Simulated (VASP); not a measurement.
# Ti6SiO16 (a cell with a defect) in VASP: further runs

Ti6SiO16 (a cell with a defect) is run at these levels: PBE; tasks: single point.

Program: VASP 6.6.1. These are calculated values, not measurements. Logs are shortened: lines on timing, memory, paths and dates and some standing lists are left out, and cuts for length are marked.

## Step 1: The cell of the first run

The cell holds a defect, 23 atoms: a = 6.567 Å, b = 6.567 Å, c = 5.927 Å, α = 90.00°, β = 90.00°, γ = 90.00°.

## Step 2: Single point, PBE

INCAR

```
  ALGO = Normal
  EDIFF = 1E-6
  ENCUT = 520
  GGA = PE
  GGA_COMPAT = False
  ISIF = 2
  ISMEAR = -1
  LASPH = True
  LCHARG = True
  LELF = True
  LREAL = False
  LVHAR = True
  LWAVE = False
  NBANDS = 103
  NELECT = 176.0
  NELM = 120
  PREC = Accurate
  SIGMA = 0.01
```

KPOINTS

```
k-points
0
Gamma
  1 1 1
```

POSCAR

```
Ti6SiO16
1.0
    4.6435389800      4.6435389800      0.0000000000
   -4.6435389800      4.6435389800      0.0000000000
    0.0000000000      0.0000000000      5.9273749100
Ti O Si
6 16 1
Direct
   -0.0442617152      0.4958689934     -0.0449737032
    0.4728323611     -0.0677557573      0.0695107035
   -0.0232497241      0.0381187712      0.2667752629
    0.2207645945      0.6285906100      0.5018110116
    0.4958347523      0.1348912979      0.6554233635
   -0.0094760699     -0.0212810747      0.7648648970
    0.2420335018      0.4698573673      0.2349847987
    0.7097218338      0.0040553121      0.2393170706
   -0.0127614951      0.1972373881     -0.0390560752
    0.4819679580      0.6715287658      0.0345081934
   -0.0070060788      0.7851737685     -0.0226631522
    0.5069197244      0.2597457468     -0.0514759071
    0.2582215860      0.0084334384      0.2133013381
    0.7538340940      0.4848745773      0.1933643506
    0.2001553134      0.4891889591      0.7637256068
    0.6980360268     -0.0191357282      0.7219828448
   -0.0038504038      0.1896761293      0.5021533217
    0.4593200378      0.7568543120      0.4845578428
   -0.0024672992      0.8057688363      0.4690499660
    0.5018658205      0.2915992535      0.4132114194
    0.2849858708     -0.0303320378      0.7529164373
    0.8096809387      0.4977481636      0.7245681377
    0.5060782326      0.4376276389      1.1933770189
```

Potentials or basis: VASP PAW PBE potentials, release 64 (Ti_sv, O, Si).

On the command line:

```
cat potpaw_PBE.64/Ti_sv/POTCAR potpaw_PBE.64/O/POTCAR potpaw_PBE.64/Si/POTCAR > POTCAR
mpirun -np 1 vasp_gam > vasp.out
```

OUTCAR:

```text
EDIFF = 1E-6
   ENCUT = 520
   GGA = PE
   ISIF = 2
   ISMEAR = -1
   LASPH = True
   LREAL = False
   NELECT = 176.0
   NELM = 120
   PREC = Accurate

 ion  position               nearest neighbor table
   1  0.956  0.496  0.955-  22 1.67  11 1.92  14 1.94  15 1.97   9 1.97
   2  0.473  0.932  0.070-  13 1.72  10 1.73   8 1.91  21 2.26  12 2.28   5 2.80
   3  0.977  0.038  0.267-  17 1.72   8 1.78  13 1.89  19 1.95   9 2.09  11 2.39
   4  0.221  0.629  0.502-  18 1.78  15 1.81  19 1.88   7 1.90  23 2.90
   5  0.496  0.135  0.655-  16 1.72  20 1.77  21 1.85  12 1.92   2 2.80
   6  0.991  0.979  0.765-  11 1.79   9 1.85  21 1.94  16 1.94  17 2.08  19 2.09
   7  0.242  0.470  0.235-  23 1.76   4 1.90
   8  0.710  0.004  0.239-   3 1.78   2 1.91
   9  0.987  0.197  0.961-   6 1.85   1 1.97   3 2.09
  10  0.482  0.672  0.035-   2 1.73  23 1.81
  11  0.993  0.785  0.977-   6 1.79   1 1.92   3 2.39
  12  0.507  0.260  0.949-  23 1.86   5 1.92   2 2.28
  13  0.258  0.008  0.213-   2 1.72   3 1.89
  14  0.754  0.485  0.193-  23 1.66   1 1.94
  15  0.200  0.489  0.764-   4 1.81   1 1.97
  16  0.698  0.981  0.722-   5 1.72   6 1.94
  17  0.996  0.190  0.502-   3 1.72   6 2.08
  18  0.459  0.757  0.485-   4 1.78
  19  0.998  0.806  0.469-   4 1.88   3 1.95   6 2.09
  20  0.502  0.292  0.413-  23 1.62   5 1.77
  21  0.285  0.970  0.753-   5 1.85   6 1.94   2 2.26
  22  0.810  0.498  0.725-   1 1.67
  23  0.506  0.438  0.193-  20 1.62  14 1.66   7 1.76  10 1.81  12 1.86   4 2.90

  LATTYP: Found a simple tetragonal cell.
 ALAT       =     6.5669558029
 C/A-ratio  =     0.9026061828

  Lattice vectors:

 A1 = (   4.6435389800,   4.6435389800,   0.0000000000)
 A2 = (  -4.6435389800,   4.6435389800,   0.0000000000)
 A3 = (   0.0000000000,   0.0000000000,   5.9273749100)

Analysis of symmetry for initial positions (statically):
=====================================================================
 Subroutine PRICEL returns:
 Original cell was already a primitive cell.

 Routine SETGRP: Setting up the symmetry group for a
 simple tetragonal supercell.

 Subroutine GETGRP returns: Found  1 space group operations
 (whereof  1 operations were pure point group operations)
 out of a pool of 16 trial point group operations.

The static configuration has the point symmetry C_1 .

Analysis of symmetry for dynamics (positions and initial velocities):
=====================================================================
 Subroutine PRICEL returns:
 Original cell was already a primitive cell.

 Routine SETGRP: Setting up the symmetry group for a
 simple tetragonal supercell.

 Subroutine GETGRP returns: Found  1 space group operations
 (whereof  1 operations were pure point group operations)
 out of a pool of 16 trial point group operations.

The dynamic configuration has the point symmetry C_1 .

 Subroutine INISYM returns: Found  1 space group operations
 (whereof  1 operations are pure point group operations),
 and found     1 'primitive' translations

----------------------------------------------------------------------------------------

                                     Primitive cell

  volume of cell :     255.6175

  direct lattice vectors                    reciprocal lattice vectors
     4.643538980  4.643538980  0.000000000     0.107676495  0.107676495  0.000000000
    -4.643538980  4.643538980  0.000000000    -0.107676495  0.107676495  0.000000000
     0.000000000  0.000000000  5.927374910     0.000000000  0.000000000  0.168708748

  length of vectors
     6.566955803  6.566955803  5.927374910     0.152277559  0.152277559  0.168708748

  position of ions in fractional coordinates (direct lattice)
     0.955738285  0.495868993  0.955026297
     0.472832361  0.932244243  0.069510704
     0.976750276  0.038118771  0.266775263
     0.220764594  0.628590610  0.501811012
     0.495834752  0.134891298  0.655423363
     0.990523930  0.978718925  0.764864897
[... 15 lines left out ...]
     0.809680939  0.497748164  0.724568138
     0.506078233  0.437627639  0.193377019

  ion indices of the primitive-cell ions
   primitive index   ion index
                 1           1
                 2           2
                 3           3
                 4           4
                 5           5
                 6           6
[... 15 lines left out ...]
                22          22
                23          23

----------------------------------------------------------------------------------------

 KPOINTS: k-points

Automatic generation of k-mesh.
 Grid dimensions read from file:
 generate k-points for:    1    1    1

 Generating k-lattice:

  Cartesian coordinates                     Fractional coordinates (reciprocal lattice)
     0.107676495  0.107676495  0.000000000     1.000000000  0.000000000  0.000000000
    -0.107676495  0.107676495  0.000000000     0.000000000  1.000000000  0.000000000
[... 23 lines left out ...]
   NGXF,Y,Z  is equivalent  to a cutoff of  25.32, 25.32, 26.93 a.u.
 SYSTEM =  unknown system
   PREC   = accura    normal or accurate (medium, high low for compatibility)
   ISTART =      0    job   : 0-new  1-cont  2-samecut
   ICHARG =      2    charge: 1-file 2-atom 10-const
   ISPIN  =      1    spin polarized calculation?
   LNONCOLLINEAR =      F non collinear calculations
   LSORBIT =      F    spin-orbit coupling
   LASPH  =      T    aspherical Exc in radial PAW
   ENCUT  =  520.0 eV  38.22 Ry    6.18 a.u.  12.21 12.21 11.02*2*pi/ulx,y,z
   NELM   =    120;   NELMIN=  2; NELMDL= -5     # of ELM steps
   EDIFF  = 0.1E-05   stopping-criterion for ELM
   LREAL  =      F    real-space projection
   EDIFFG = 0.1E-04   stopping-criterion for IOM
   NSW    =      0    number of steps for IOM
   IBRION =     -1    ionic relax: 0-MD 1-quasi-New 2-CG
   NFREE  =      0    steps in history (QN), initial steepest desc. (CG)
   ISIF   =      2    stress and relaxation
   ISYM   =      2    0-nonsym 1-usesym 2-fastsym
   POTIM  = 0.5000    time-step for ionic-motion
   TEBEG  =    0.0;   TEEND  =   0.0 temperature during run
   PSTRESS=    0.0 pullay stress
   NELECT =     176.0000    total number of electrons
   NUPDOWN=      -1.0000    fix difference up-down
   EMIN   =  10.00;   EMAX   =-10.00  energy-range for DOS
   EFERMI =   0.00;   METHOD = LEGACY
   ISMEAR =    -1;   SIGMA  =   0.01  broadening in eV -4-tet -1-fermi 0-gaus
   EFERMI_NEDOS =   21; number of points for ismear=-14 and -15
   IALGO  =     38    algorithm
   IMIX   =      4    mixing-type and parameters
     AMIX     =   0.40;   BMIX     =  1.00
     AMIX_MAG =   1.60;   BMIX_MAG =  1.00
  volume/ion in A,a.u.               =      11.11        75.00
  Fermi-wavevector in a.u.,A,eV,Ry     =   1.445602  2.731792 28.432996  2.089766
  Thomas-Fermi vector in A             =   2.563766
   LORBIT       =      0    0 simple, 1 ext, 2 COOP (PROOUT), +10 PAW based schemes
   GGA     = PE    functional components
   LHFCALC =     F    Hartree Fock is set to
   AEXX    =    0.0000 exact exchange contribution
   IVDW    =     0    specifies the selected vdW correction
   LEPSILON=     F    determine dielectric tensor
   LRPA    =     F    only Hartree local field effects (RPA)
 non-spin polarized calculation
  energy-cutoff  :      520.00
  volume of cell :      255.62
 maximum number of plane-waves:      3432
 NGX is ok and might be reduce to    50
   NGX = 25   NGY = 25   NGZ = 23

 number of electron     176.0000009 magnetization

 Free energy of the ion-electron system (eV)
  ---------------------------------------------------
  ext. energy  EPLUGINS =         0.00000000
  ---------------------------------------------------
  free energy    TOTEN  =      -169.77479964 eV

  energy without entropy =     -169.77479964  energy(sigma->0) =     -169.77479964

 E-fermi :   4.4054     XC(G=0): -10.9311

 val. band max:        3.9803752381   @ k =   0.0000   0.0000   0.0000
 cond. band min:       6.2280045046   @ k =   0.0000   0.0000   0.0000
 fundamental gap:      2.2476292665
 Fermi energy:         4.4053541810

 k-point     1 :       0.0000    0.0000    0.0000
  band No.  band energies     occupation
      1     -53.1477      2.00000
      2     -53.0658      2.00000
      3     -52.6759      2.00000
      4     -52.3668      2.00000
      5     -51.9219      2.00000
      6     -51.7914      2.00000
[... 92 lines left out ...]
     99       7.8324      0.00000
    100       7.8873      0.00000
 [bands above 100 left out]

------------------------ aborting loop because EDIFF is reached ----------------------------------------

  FORCE on cell =-STRESS in cart. coord.  units (eV):
  Direction    XX          YY          ZZ          XY          YZ          ZX
  --------------------------------------------------------------------------------------
  -------------------------------------------------------------------------------------
  Total       61.8212723     51.6160117     51.3143726     -0.2671719     -4.0405966      1.0956465
  in kB      387.4877140    323.5224642    321.6318300     -1.6745990    -25.3259353      6.8673700
  external PRESSURE =     344.2140027 kB  Pullay stress =       0.0000000 kB

 VOLUME and BASIS-vectors are now :
 -----------------------------------------------------------------------------
  energy-cutoff  :      520.00
  volume of cell :      255.62
      direct lattice vectors                 reciprocal lattice vectors
     4.643538980  4.643538980  0.000000000     0.107676495  0.107676495  0.000000000
    -4.643538980  4.643538980  0.000000000    -0.107676495  0.107676495  0.000000000
     0.000000000  0.000000000  5.927374910     0.000000000  0.000000000  0.168708748

 POSITION                                       TOTAL-FORCE (eV/Angst)
 -----------------------------------------------------------------------------------
      2.13542      6.74059      5.66080        -0.519166     -1.315207     -0.616779
     -2.13330      6.52453      0.41202         0.113483      1.846911      0.292017
      4.35857      4.71258      1.58128        -0.147543      0.375372     -0.801811
     -1.89376      3.94401      2.97442         0.935165      0.723691     -0.019044
      1.67606      2.92880      3.88494        -1.110342     -0.229391      1.684028
      0.05482      9.14426      4.53364         0.054321      0.273782      0.005367
[... 15 lines left out ...]
      1.44847      6.07110      4.29479        -0.302199     -0.183637      0.280245
      0.31785      4.38213      1.14622        -1.269918      0.839727     -3.623407
 -----------------------------------------------------------------------------------
    total drift:                                0.000367     -0.000245      0.000120

  FREE ENERGIE OF THE ION-ELECTRON SYSTEM (eV)
  ---------------------------------------------------
  free  energy   TOTEN  =      -169.7747996359 eV

  energy  without entropy=     -169.7747996359  energy(sigma->0) =     -169.77479964
```

Run time: 70 s. Hardware: 1 thread of Intel Xeon 8481C, shared host; peak memory 0.32 GiB.

What came out:

| Item | Value |
| --- | --- |
| Free energy | -169.7748 eV |
| Largest force | 3.930 eV/Å |

Forces in eV/Å, atoms in the order of the input:
```
Ti  -0.519 -1.315 -0.617
Ti   0.113  1.847  0.292
Ti  -0.148  0.375 -0.802
Ti   0.935  0.724 -0.019
Ti  -1.110 -0.229  1.684
Ti   0.054  0.274  0.005
O   -0.345  0.049  0.063
O   -0.988 -2.014 -1.059
O    0.594 -0.642  0.598
O    0.723 -0.459 -0.181
O   -0.595  0.342  0.391
O    0.041 -0.683  0.385
O    0.426  0.185  0.469
O    0.741  0.144  0.329
O    0.416  1.278 -1.013
O    1.009  0.531  0.557
O   -0.078  0.207  0.733
O    0.254 -2.029 -0.615
O    0.359  0.220  0.454
O    0.363 -0.118  1.161
O   -0.675  0.658  0.526
O   -0.302 -0.184  0.280
Si  -1.270  0.840 -3.623
```

Levels at points of the mesh, in eV from the Fermi level:
| k point | band 84 | band 85 | band 86 | band 87 | band 88 | band 89 | band 90 | band 91 | band 92 | band 93 |
| --- | --- | --- | --- | --- | --- | --- | --- | --- | --- | --- |
| (0.00, 0.00, 0.00) | -1.12 | -0.92 | -0.84 | -0.67 | -0.42 | 1.82 | 2.08 | 2.19 | 2.36 | 2.43 |

Caveat: the k points lie up to 1.06 Å⁻¹ apart, too coarse for converged energies, forces and pressures; the cell carries a net charge on a neutralising background, which shifts energy and pressure; the cell is charged against a uniform background, so pressure and absolute levels hang on convention.

## Step 3: Single point, PBE

INCAR

```
SYSTEM = Ti6SiO16
PREC     = Accurate       ! precision mode
ENCUT    = 520            ! plane-wave cutoff, eV
EDIFF    = 1E-6           ! SCF threshold, eV
ISMEAR   = -1             ! smearing method
SIGMA    = 0.01           ! smearing width, eV
LREAL    = .FALSE.        ! projectors in reciprocal space
LASPH    = .TRUE.         ! aspherical terms in the spheres
NELM     = 120            ! most SCF steps
ALGO     = Normal         ! electronic algorithm
ISIF     = 2              ! what is computed and relaxed
LWAVE    = .FALSE.        ! write WAVECAR
LCHARG   = .FALSE.        ! write CHGCAR
GGA      = PE             ! functional
NBANDS   = 103            ! bands
NELECT   = 176.0        
GGA_COMPAT= .FALSE.
```

KPOINTS

```
Automatic mesh
0
G
  1 1 1
  0 0 0
```

POSCAR

```
Ti6SiO16
1.0
    4.6435389800      4.6435389800      0.0000000000
   -4.6435389800      4.6435389800      0.0000000000
    0.0000000000      0.0000000000      5.9273749100
Ti O Si
6 16 1
Direct
   -0.0659918009      0.4849735320      0.0126791372
    0.4866174290     -0.0119456303      0.0524748316
   -0.0120033449      0.0211175141      0.2983010231
    0.3300198419      0.5281025982      0.4531420807
    0.4894973445      0.0182307073      0.5441634870
   -0.0073410604     -0.0166897490      0.7758097083
    0.1774807972      0.5203227561      0.2099669785
    0.6959464568      0.0230915473      0.2444542520
   -0.0006560729      0.1960128910     -0.0269125882
    0.5060991218      0.7094190475      0.0243244273
   -0.0332782821      0.7851718303     -0.0266526080
    0.4556737887      0.2648865456     -0.0027128367
    0.2745706465     -0.0091459338      0.2368608400
    0.7730224761      0.4649604557      0.2220060347
    0.2712778993      0.5221542256      0.7645593655
    0.6945134980      0.0141735647      0.7390721975
    0.0103906741      0.2023925080      0.5072373598
    0.4973562212      0.7415434682      0.4721504954
   -0.0119630739      0.8133651976      0.4902721768
    0.4596699864      0.2890862994      0.4708310243
    0.2863822196     -0.0222414414      0.7460295775
    0.7189273126      0.4790753366      0.7865196771
    0.4942014076      0.4892190008      0.9076928795
```

Potentials or basis: VASP PAW PBE potentials, release 64 (Ti_sv, O, Si).

On the command line:

```
cat potpaw_PBE.64/Ti_sv/POTCAR potpaw_PBE.64/O/POTCAR potpaw_PBE.64/Si/POTCAR > POTCAR
mpirun -np 1 vasp_gam > vasp.out
```

Wall time 45 s (1 thread of Intel Xeon 8481C, shared host); peak memory 0.32 GiB.

The run converged. Its results:

```yaml
Free_energy: -172.4980 eV
Largest_force: 1.119 eV/Å
```

Forces in eV/Å, atoms in the order of the input:
```
Ti   0.402  0.501 -0.210
Ti  -0.015  0.342 -0.388
Ti  -0.153  0.012 -0.227
Ti  -0.039 -0.275  0.104
Ti   0.319 -0.408 -0.483
Ti   0.200 -0.121 -0.103
O   -0.125 -0.274  0.078
O    0.022  0.007  0.166
O   -0.164  0.169  0.356
O   -0.133  0.050 -0.016
O    0.036 -0.175  0.197
O   -0.102  0.130  0.003
O   -0.044 -0.082  0.230
O   -0.229 -0.276  0.927
O    0.182  0.202 -0.234
O    0.025  0.128  0.124
O   -0.236  0.252  0.097
O    0.244 -0.115  0.121
O    0.189 -0.253  0.257
O    0.035  0.060  0.215
O    0.051  0.131  0.092
O   -0.257 -0.148 -0.213
Si  -0.207  0.142 -1.090
```

Levels at points of the mesh, in eV from the Fermi level:
```tsv
k point	band 85	band 86	band 87	band 88	band 89	band 90	band 91	band 92
(0.00, 0.00, 0.00)	-0.78	-0.55	-0.45	-0.25	2.57	2.73	3.02	3.14
```

Caveat: the k points lie up to 1.06 Å⁻¹ apart, too coarse for converged energies, forces and pressures; the cell carries a net charge on a neutralising background, which shifts energy and pressure; the cell is charged against a uniform background, so pressure and absolute levels hang on convention.

## Step 4: Single point, PBE

INCAR

```
SYSTEM = Ti6SiO16
ALGO = Normal
EDIFF = 1E-6
ENCUT = 520
GGA = PE
GGA_COMPAT = .False.
ISIF = 2
ISMEAR = -1
LASPH = .True.
LCHARG = .True.
LELF = .True.
LREAL = .False.
LVHAR = .True.
LWAVE = .False.
NBANDS = 103
NELECT = 176.0
NELM = 120
PREC = Accurate
SIGMA = 0.01
```

KPOINTS

```
k-points
0
Gamma
  1 1 1
  0 0 0
```

POSCAR

```
Ti6SiO16
1.0
    4.6435389800      4.6435389800      0.0000000000
   -4.6435389800      4.6435389800      0.0000000000
    0.0000000000      0.0000000000      5.9273749100
Ti O Si
6 16 1
Direct
    0.0085418686      0.5134875599      0.0687574190
    0.4309967050     -0.0758774722     -0.0421667271
   -0.0560464769     -0.0214286992      0.1943546709
    0.1653598696      0.5868526164      0.5831638883
    0.7075551673      0.3205473253      0.7529603016
   -0.0489374593     -0.0120535222      0.6849266432
    0.1499237980      0.4306637693      0.3029961876
    0.6868062298     -0.0330137209      0.1354449503
   -0.0596622536      0.2071331810     -0.0871733285
    0.4506807220      0.6817127009      0.0829822658
    0.0036557247      0.7770839258     -0.0311470091
    0.5719819542      0.3379912405      0.0515590805
    0.2406257393      0.0386166673      0.1225378875
    0.7970928027      0.5560346346      0.2685094201
    0.2163710705      0.4469344414      0.8223117441
    0.6694519015     -0.0158657008      0.7221286092
   -0.0803405553      0.1597013621      0.4541384746
    0.4334518368      0.6107162042      0.4722436226
   -0.0130674040      0.7972384890      0.4343691835
    0.5672304058      0.2969042590      0.4832898279
    0.2491878511     -0.1263416766      0.6963644215
    0.8646006887      0.5375512106      0.7347050028
    0.5524857250      0.4948042883      1.2729432699
```

On the command line:

```
cat potpaw_PBE.64/Ti_sv/POTCAR potpaw_PBE.64/O/POTCAR potpaw_PBE.64/Si/POTCAR > POTCAR
mpirun -np 1 vasp_gam > vasp.out
```

It took 66 s on 1 thread of Intel Xeon 8481C, shared host; peak memory 0.32 GiB.

The run converged. Its results:

```yaml
Free_energy: -167.9580 eV
Largest_force: 2.648 eV/Å
```

Forces on the atoms (eV/Å):
```
Ti   0.137 -1.031 -1.348
Ti   1.062  0.407  0.465
Ti  -0.676  1.115  0.450
Ti  -0.055  2.137 -1.305
Ti  -1.387 -2.083 -0.271
Ti   0.884 -0.690 -0.534
O    0.860  0.716  0.590
O   -0.328 -0.309  0.395
O    0.832  0.098  0.889
O   -0.135 -0.218 -0.551
O    0.079 -0.126  0.899
O    0.418 -0.792 -2.492
O   -0.268  0.289  0.433
O   -0.608 -1.388 -0.831
O    0.683  0.063  0.391
O    0.017  0.104  0.582
O    0.253  0.860  0.470
O   -1.996  0.588  1.422
O   -0.332  0.775  0.654
O    0.081  0.053  0.408
O   -0.340  0.383  0.694
O   -0.346 -0.919 -0.744
Si   1.164 -0.032 -0.665
```

Levels at points of the mesh, in eV from the Fermi level:
```csv
k point,band 84,band 85,band 86,band 87,band 88,band 89,band 90,band 91,band 92,band 93
"(0.00, 0.00, 0.00)",-1.38,-1.17,-1.12,-0.99,-0.42,1.31,1.61,1.74,2.12,2.28
```

Caveat: the k points lie up to 1.06 Å⁻¹ apart, too coarse for converged energies, forces and pressures; the cell carries a net charge on a neutralising background, which shifts energy and pressure; the cell is charged against a uniform background, so pressure and absolute levels hang on convention.
